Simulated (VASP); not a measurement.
Set up this calculation in VASP 6.6.1, as the native input.

| Property | Result |
| --- | --- |
| Task | single point |
| Functional | PBE |
| Potentials or basis | VASP PAW PBE potentials, release 64 (B, C) |
| Cutoff | 600 eV |
| k mesh | 5 × 5 × 5 |
| Occupations | gaussian, width 0.2 eV |
| Spin | no spin polarisation |
| Dipole correction | no |
| Further INCAR settings | ALGO = Normal; EDIFF = 1e-06; NBANDS = 19 |

The structure of B2C lies in POSCAR:

```
B2C
1.0
   -1.8549561062      1.8549561062      3.0669470406
    1.8549561062     -1.8549561062      3.0669470406
    1.8549561062      1.8549561062     -3.0669470406
B C
4 2
Direct
    0.7500000000      0.2500000000      0.5000000000
    0.2500000000      0.7500000000      0.5000000000
    0.8655265934      0.8655265934      0.0000000000
    0.1344734066      0.1344734066      0.0000000000
    0.5000000000      0.0000000000      0.5000000000
    0.0000000000      0.5000000000      0.5000000000
```

The cell was generated, and may not be a known phase.

These files were run (other wordings do the same):

INCAR

```
ALGO = Normal ; EDIFF = 1E-6
ENCUT = 600 ; GGA = PE
GGA_COMPAT = False ; ISIF = 2
ISMEAR = 0 ; LASPH = True
LCHARG = False ; LREAL = False
LWAVE = False ; NBANDS = 19
NELM = 120 ; PREC = Accurate
SIGMA = 0.2
```

KPOINTS

```
k-points
0
Gamma
  5 5 5
```

Potentials or basis: VASP PAW PBE potentials, release 64 (B, C).

The run is started by

```bash
$ cat potpaw_PBE.64/B/POTCAR potpaw_PBE.64/C/POTCAR > POTCAR
$ mpirun -np 1 vasp_std > vasp.out
```

It gave:

- Pressure: -0.1 GPa
- Largest force: 0.018 eV/Å
- Band gap on the k mesh: zero (bands 10 and 11 overlap by 2.97 eV)

Caveat: the k points lie up to 0.40 Å⁻¹ apart, too coarse for converged energies and pressures of a metal.

It took 14 s on 1 thread of Intel(R) Xeon(R) Processor (Emerald Rapids), with other jobs on the host, peak memory 0.17 GiB.
